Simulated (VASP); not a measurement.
# HfSn3Se8 (P-3m1) in VASP: single point with PBE

Aim: the single point of HfSn3Se8 with PBE.

Everything below comes from runs of VASP 6.6.1. Logs are shortened: lines on timing, memory, paths and dates and some standing lists are left out, and cuts for length are marked.

**1. The cell of the first run**

It takes space group P-3m1 (No. 164, trigonal). Conventional cell: a = 3.835 Å, b = 3.835 Å, c = 25.898 Å, α = 90.00°, β = 90.00°, γ = 120.00°. Within 3.6 Å of Hf (site symmetry -3m) lie 6 Se at 2.72 Å. Sn (site symmetry 3m) has 6 Se at 2.72 Å within 3.6 Å. Within 3.6 Å of Sn (site symmetry -3m) lie 6 Se at 2.72 Å. Within 3.6 Å of Se (site symmetry 3m) lie 3 Hf at 2.72 Å. Se (site symmetry 3m) has 3 Sn at 2.72 Å within 3.6 Å. Within 3.6 Å of Se (site symmetry 3m) lie 3 Sn at 2.72 Å. Within 3.6 Å of Se (site symmetry 3m) lie 3 Sn at 2.72 Å.

**2. Single point, PBE**

The input, INCAR:

```
SYSTEM = HfSn3Se8
  ALGO = Normal
  EDIFF = 1E-6
  ENCUT = 500
  GGA = PE
  GGA_COMPAT = .FALSE.
  ISIF = 2
  ISMEAR = 0
  LASPH = .TRUE.
  LCHARG = .FALSE.
  LREAL = .FALSE.
  LWAVE = .FALSE.
  NBANDS = 62
  NELM = 120
  PREC = Accurate
  SIGMA = 0.1
```

The input, KPOINTS:

```
k-points
0
G
  6 6 1
  0 0 0
```

The input, POSCAR:

```
HfSn3Se8
1.0
    3.8352320400      0.0000000000      0.0000000000
   -1.9176160200      3.3214083800      0.0000000000
    0.0000000000      0.0000000000     25.8984979100
Hf Sn Se
1 3 8
Direct
    0.0000000000      0.0000000000      0.0000000000
    0.0000000000      0.0000000000      0.7500000000
    0.0000000000      0.0000000000      0.2500000000
    0.0000000000      0.0000000000      0.5000000000
    0.6666666700      0.3333333300      0.9392747100
    0.6666666700      0.3333333300      0.1892747100
    0.6666666700      0.3333333300      0.4392747100
    0.6666666700      0.3333333300      0.6892747100
    0.3333333300      0.6666666700      0.8107252900
    0.3333333300      0.6666666700      0.0607252900
    0.3333333300      0.6666666700      0.3107252900
    0.3333333300      0.6666666700      0.5607252900
```

Potentials or basis: VASP PAW PBE potentials, release 64 (Hf_pv, Sn_d, Se).

The run is started by

```sh
$ cat potpaw_PBE.64/Hf_pv/POTCAR potpaw_PBE.64/Sn_d/POTCAR potpaw_PBE.64/Se/POTCAR > POTCAR
$ mpirun -np 1 vasp_std > vasp.out
```

OUTCAR:

```text
SYSTEM = HfSn3Se8
   EDIFF = 1E-6
   ENCUT = 500
   GGA = PE
   ISIF = 2
   ISMEAR = 0
   LASPH = .TRUE.
   LREAL = .FALSE.
   NELM = 120
   PREC = Accurate

 ion  position               nearest neighbor table
   1  0.000  0.000  0.000-   5 2.72  10 2.72   5 2.72  10 2.72   5 2.72  10 2.72
   2  0.000  0.000  0.750-   8 2.72   9 2.72   8 2.72   9 2.72   8 2.72   9 2.72
   3  0.000  0.000  0.250-   6 2.72  11 2.72   6 2.72  11 2.72   6 2.72  11 2.72
   4  0.000  0.000  0.500-   7 2.72  12 2.72   7 2.72  12 2.72   7 2.72  12 2.72
   5  0.667  0.333  0.939-   1 2.72   1 2.72   1 2.72
   6  0.667  0.333  0.189-   3 2.72   3 2.72   3 2.72
   7  0.667  0.333  0.439-   4 2.72   4 2.72   4 2.72
   8  0.667  0.333  0.689-   2 2.72   2 2.72   2 2.72
   9  0.333  0.667  0.811-   2 2.72   2 2.72   2 2.72
  10  0.333  0.667  0.061-   1 2.72   1 2.72   1 2.72
  11  0.333  0.667  0.311-   3 2.72   3 2.72   3 2.72
  12  0.333  0.667  0.561-   4 2.72   4 2.72   4 2.72

  LATTYP: Found a hexagonal cell.
 ALAT       =     3.8352320400
 C/A-ratio  =     6.7527851353

  Lattice vectors:

 A1 = (   3.8352320400,   0.0000000000,   0.0000000000)
 A2 = (  -1.9176160200,   3.3214083800,   0.0000000000)
 A3 = (   0.0000000000,   0.0000000000,  25.8984979100)

Analysis of symmetry for initial positions (statically):
=====================================================================
 Subroutine PRICEL returns:
 Original cell was already a primitive cell.

 Routine SETGRP: Setting up the symmetry group for a
 hexagonal supercell.

 Subroutine GETGRP returns: Found 12 space group operations
 (whereof 12 operations were pure point group operations)
 out of a pool of 24 trial point group operations.

The static configuration has the point symmetry D_3d.

Analysis of symmetry for dynamics (positions and initial velocities):
=====================================================================
 Subroutine PRICEL returns:
 Original cell was already a primitive cell.

 Routine SETGRP: Setting up the symmetry group for a
 hexagonal supercell.

 Subroutine GETGRP returns: Found 12 space group operations
 (whereof 12 operations were pure point group operations)
 out of a pool of 24 trial point group operations.

The dynamic configuration has the point symmetry D_3d.

 Subroutine INISYM returns: Found 12 space group operations
 (whereof 12 operations are pure point group operations),
 and found     1 'primitive' translations

----------------------------------------------------------------------------------------

                                     Primitive cell

  volume of cell :     329.9047

  direct lattice vectors                    reciprocal lattice vectors
     3.835232040  0.000000000  0.000000000     0.260740417  0.150538550  0.000000000
    -1.917616020  3.321408380  0.000000000     0.000000000  0.301077099  0.000000000
     0.000000000  0.000000000 25.898497910     0.000000000  0.000000000  0.038612278

  length of vectors
     3.835232040  3.835232043 25.898497910     0.301077099  0.301077099  0.038612278

  position of ions in fractional coordinates (direct lattice)
     0.000000000  0.000000000  0.000000000
     0.000000000  0.000000000  0.750000000
     0.000000000  0.000000000  0.250000000
     0.000000000  0.000000000  0.500000000
     0.666666670  0.333333330  0.939274710
     0.666666670  0.333333330  0.189274710
     0.666666670  0.333333330  0.439274710
     0.666666670  0.333333330  0.689274710
     0.333333330  0.666666670  0.810725290
     0.333333330  0.666666670  0.060725290
     0.333333330  0.666666670  0.310725290
     0.333333330  0.666666670  0.560725290

  ion indices of the primitive-cell ions
   primitive index   ion index
                 1           1
                 2           2
                 3           3
                 4           4
                 5           5
                 6           6
                 7           7
                 8           8
                 9           9
                10          10
                11          11
                12          12

----------------------------------------------------------------------------------------

 KPOINTS: k-points

Automatic generation of k-mesh.
 Grid dimensions read from file:
 generate k-points for:    6    6    1

 Generating k-lattice:

  Cartesian coordinates                     Fractional coordinates (reciprocal lattice)
     0.043456736  0.025089758  0.000000000     0.166666667  0.000000000  0.000000000
     0.000000000  0.050179517  0.000000000     0.000000000  0.166666667  0.000000000
     0.000000000  0.000000000  0.038612278     0.000000000  0.000000000  1.000000000

  Length of vectors
     0.050179517  0.050179517  0.038612278

  Shift w.r.t. Gamma in fractional coordinates (k-lattice)
     0.000000000  0.000000000  0.000000000

 Subroutine IBZKPT returns following result:
 ===========================================

 Found      7 irreducible k-points:

 Following reciprocal coordinates:
            Coordinates               Weight
  0.000000  0.000000  0.000000      1.000000
  0.166667  0.000000  0.000000      6.000000
  0.333333  0.000000  0.000000      6.000000
  0.500000 -0.000000  0.000000      3.000000
  0.166667  0.166667  0.000000      6.000000
  0.333333  0.166667  0.000000     12.000000
  0.333333  0.333333  0.000000      2.000000
   k-points           NKPTS =      7   k-points in BZ     NKDIM =      7   number of bands    NBANDS=     62
   number of dos      NEDOS =    301   number of ions     NIONS =     12
   total plane-waves  NPLWV = 150528
   dimension x,y,z NGX =    28 NGY =   28 NGZ =  192
   dimension x,y,z NGXF=    56 NGYF=   56 NGZF=  384
   ions per type =               1   3   8
   NGX,Y,Z   is equivalent  to a cutoff of  12.14, 12.14, 12.32 a.u.
   NGXF,Y,Z  is equivalent  to a cutoff of  24.27, 24.27, 24.65 a.u.
 SYSTEM =  HfSn3Se8
   PREC   = accura    normal or accurate (medium, high low for compatibility)
   ISTART =      0    job   : 0-new  1-cont  2-samecut
   ICHARG =      2    charge: 1-file 2-atom 10-const
   ISPIN  =      1    spin polarized calculation?
   LNONCOLLINEAR =      F non collinear calculations
   LSORBIT =      F    spin-orbit coupling
   LASPH  =      T    aspherical Exc in radial PAW
   ENCUT  =  500.0 eV  36.75 Ry    6.06 a.u.   6.99  6.99 47.22*2*pi/ulx,y,z
   NELM   =    120;   NELMIN=  2; NELMDL= -5     # of ELM steps
   EDIFF  = 0.1E-05   stopping-criterion for ELM
   LREAL  =      F    real-space projection
   EDIFFG = 0.1E-04   stopping-criterion for IOM
   NSW    =      0    number of steps for IOM
   IBRION =     -1    ionic relax: 0-MD 1-quasi-New 2-CG
   NFREE  =      0    steps in history (QN), initial steepest desc. (CG)
   ISIF   =      2    stress and relaxation
   ISYM   =      2    0-nonsym 1-usesym 2-fastsym
   POTIM  = 0.5000    time-step for ionic-motion
   TEBEG  =    0.0;   TEEND  =   0.0 temperature during run
   PSTRESS=    0.0 pullay stress
   NELECT =     100.0000    total number of electrons
   NUPDOWN=      -1.0000    fix difference up-down
   EMIN   =  10.00;   EMAX   =-10.00  energy-range for DOS
   EFERMI =   0.00;   METHOD = LEGACY
   ISMEAR =     0;   SIGMA  =   0.10  broadening in eV -4-tet -1-fermi 0-gaus
   EFERMI_NEDOS =   21; number of points for ismear=-14 and -15
   IALGO  =     38    algorithm
   IMIX   =      4    mixing-type and parameters
     AMIX     =   0.40;   BMIX     =  1.00
     AMIX_MAG =   1.60;   BMIX_MAG =  1.00
  volume/ion in A,a.u.               =      27.49       185.53
  Fermi-wavevector in a.u.,A,eV,Ry     =   1.099711  2.078153 16.454407  1.209365
  Thomas-Fermi vector in A             =   2.236110
   LORBIT       =      0    0 simple, 1 ext, 2 COOP (PROOUT), +10 PAW based schemes
   GGA     = PE    functional components
   LHFCALC =     F    Hartree Fock is set to
   AEXX    =    0.0000 exact exchange contribution
   IVDW    =     0    specifies the selected vdW correction
   LEPSILON=     F    determine dielectric tensor
   LRPA    =     F    only Hartree local field effects (RPA)
 non-spin polarized calculation
 Gauss-broadening in eV      SIGMA  =   0.10
  energy-cutoff  :      500.00
  volume of cell :      329.90
 maximum number of plane-waves:      8403
 NGX is ok and might be reduce to    28

 number of electron     100.0000041 magnetization

 Free energy of the ion-electron system (eV)
  ---------------------------------------------------
  ext. energy  EPLUGINS =         0.00000000
  ---------------------------------------------------
  free energy    TOTEN  =       -56.44041353 eV

  energy without entropy =      -56.44038493  energy(sigma->0) =      -56.44039923

 E-fermi :   3.5628     XC(G=0):  -9.1123

 val. band max:        3.3303529449   @ k =   0.0000   0.0000   0.0000
 cond. band min:       3.8032769120   @ k =   0.5000  -0.0000   0.0000
 fundamental gap:      0.4729239671
 Fermi energy:         3.5628340648

 k-point     1 :       0.0000    0.0000    0.0000
  band No.  band energies     occupation
      1     -27.9975      2.00000
      2     -27.9340      2.00000
      3     -27.9340      2.00000
      4     -18.0776      2.00000
      5     -18.0776      2.00000
      6     -18.0776      2.00000
[... 54 lines left out ...]
     61       7.6280      0.00000
     62       7.6501      0.00000

 k-point     2 :       0.1667    0.0000    0.0000
  band No.  band energies     occupation
      1     -27.9925      2.00000
      2     -27.9589      2.00000
      3     -27.9397      2.00000
      4     -18.0887      2.00000
      5     -18.0887      2.00000
      6     -18.0875      2.00000
[... 54 lines left out ...]
     61       7.9832      0.00000
     62       8.1498      0.00000

 k-point     3 :       0.3333    0.0000    0.0000
  band No.  band energies     occupation
      1     -28.0086      2.00000
      2     -27.9821      2.00000
      3     -27.9510      2.00000
      4     -18.1144      2.00000
      5     -18.1144      2.00000
      6     -18.1132      2.00000
[... 54 lines left out ...]
     61       8.2919      0.00000
     62       8.4126      0.00000

 k-point     4 :       0.5000   -0.0000    0.0000
  band No.  band energies     occupation
      1     -28.0330      2.00000
      2     -27.9771      2.00000
      3     -27.9567      2.00000
      4     -18.1279      2.00000
      5     -18.1279      2.00000
      6     -18.1268      2.00000
[... 54 lines left out ...]
     61       8.2894      0.00000
     62       8.4770      0.00000

 k-point     5 :       0.1667    0.1667    0.0000
  band No.  band energies     occupation
      1     -27.9913      2.00000
      2     -27.9850      2.00000
      3     -27.9529      2.00000
      4     -18.1017      2.00000
      5     -18.1017      2.00000
      6     -18.1005      2.00000
[... 54 lines left out ...]
     61       8.0853      0.00000
     62       8.2446      0.00000

 k-point     6 :       0.3333    0.1667    0.0000
  band No.  band energies     occupation
      1     -28.0201      2.00000
      2     -27.9774      2.00000
      3     -27.9695      2.00000
      4     -18.1144      2.00000
      5     -18.1144      2.00000
      6     -18.1132      2.00000
[... 54 lines left out ...]
     61       8.4532      0.00000
     62       8.4672      0.00000

 k-point     7 :       0.3333    0.3333    0.0000
  band No.  band energies     occupation
      1     -28.0024      2.00000
      2     -28.0024      2.00000
      3     -27.9748      2.00000
      4     -18.0931      2.00000
      5     -18.0931      2.00000
      6     -18.0931      2.00000
[... 54 lines left out ...]
     61       8.7625      0.00000
     62       8.7635      0.00000

------------------------ aborting loop because EDIFF is reached ----------------------------------------

  FORCE on cell =-STRESS in cart. coord.  units (eV):
  Direction    XX          YY          ZZ          XY          YZ          ZX
  --------------------------------------------------------------------------------------
  -------------------------------------------------------------------------------------
  Total        2.0533678      2.0533678      2.9608049      0.0000000      0.0000000      0.0000000
  in kB        9.9721508      9.9721508     14.3791058      0.0000000      0.0000000      0.0000000
  external PRESSURE =      11.4411358 kB  Pullay stress =       0.0000000 kB

 VOLUME and BASIS-vectors are now :
 -----------------------------------------------------------------------------
  energy-cutoff  :      500.00
  volume of cell :      329.90
      direct lattice vectors                 reciprocal lattice vectors
     3.835232040  0.000000000  0.000000000     0.260740417  0.150538550  0.000000000
    -1.917616020  3.321408380  0.000000000     0.000000000  0.301077099  0.000000000
     0.000000000  0.000000000 25.898497910     0.000000000  0.000000000  0.038612278

 POSITION                                       TOTAL-FORCE (eV/Angst)
 -----------------------------------------------------------------------------------
      0.00000      0.00000      0.00000        -0.000000      0.000000      0.000000
      0.00000      0.00000     19.42387        -0.000000      0.000000     -0.000236
      0.00000      0.00000      6.47462        -0.000000      0.000000      0.000236
      0.00000      0.00000     12.94925        -0.000000      0.000000      0.000000
      1.91762      1.10714     24.32580         0.000000      0.000000      0.316139
      1.91762      1.10714      4.90193        -0.000000      0.000000     -0.297497
      1.91762      1.10714     11.37656         0.000000      0.000000     -0.297558
      1.91762      1.10714     17.85118        -0.000000      0.000000     -0.299085
     -0.00000      2.21427     20.99657         0.000000     -0.000000      0.297497
     -0.00000      2.21427      1.57269         0.000000     -0.000000     -0.316139
     -0.00000      2.21427      8.04732         0.000000      0.000000      0.299085
     -0.00000      2.21427     14.52194        -0.000000     -0.000000      0.297558
 -----------------------------------------------------------------------------------
    total drift:                               -0.000000     -0.000000      0.000000

  FREE ENERGIE OF THE ION-ELECTRON SYSTEM (eV)
  ---------------------------------------------------
  free  energy   TOTEN  =       -56.4404135306 eV

  energy  without entropy=      -56.4403849291  energy(sigma->0) =      -56.44039923
```

Wall time 3.9 min (1 thread of Intel Xeon (Emerald Rapids), shared host); peak memory 0.45 GiB.

Results:

* Free energy: -56.4404 eV
* Pressure: 1.1 GPa
* Largest force: 0.316 eV/Å
* Band gap on the k mesh: 0.47 eV (least direct gap 1.01 eV)

Forces in eV/Å, atoms in the order of the input:
```
Hf   0.000  0.000  0.000
Sn   0.000  0.000  0.000
Sn   0.000  0.000  0.000
Sn   0.000  0.000  0.000
Se   0.000  0.000  0.316
Se   0.000  0.000 -0.297
Se   0.000  0.000 -0.298
Se   0.000  0.000 -0.299
Se   0.000  0.000  0.297
Se   0.000  0.000 -0.316
Se   0.000  0.000  0.299
Se   0.000  0.000  0.298
```

Stress tensor (GPa, compression positive):
```
1.00 0.00 0.00
0.00 1.00 0.00
0.00 0.00 1.44
```

Caveat: semilocal functionals underestimate gaps, and a narrow one can read as zero; spin-orbit coupling is left out, which moves the levels of the heavy elements; this functional lacks dispersion, which binds layers or chains, so the pressure and a relaxed spacing across them are unreliable.
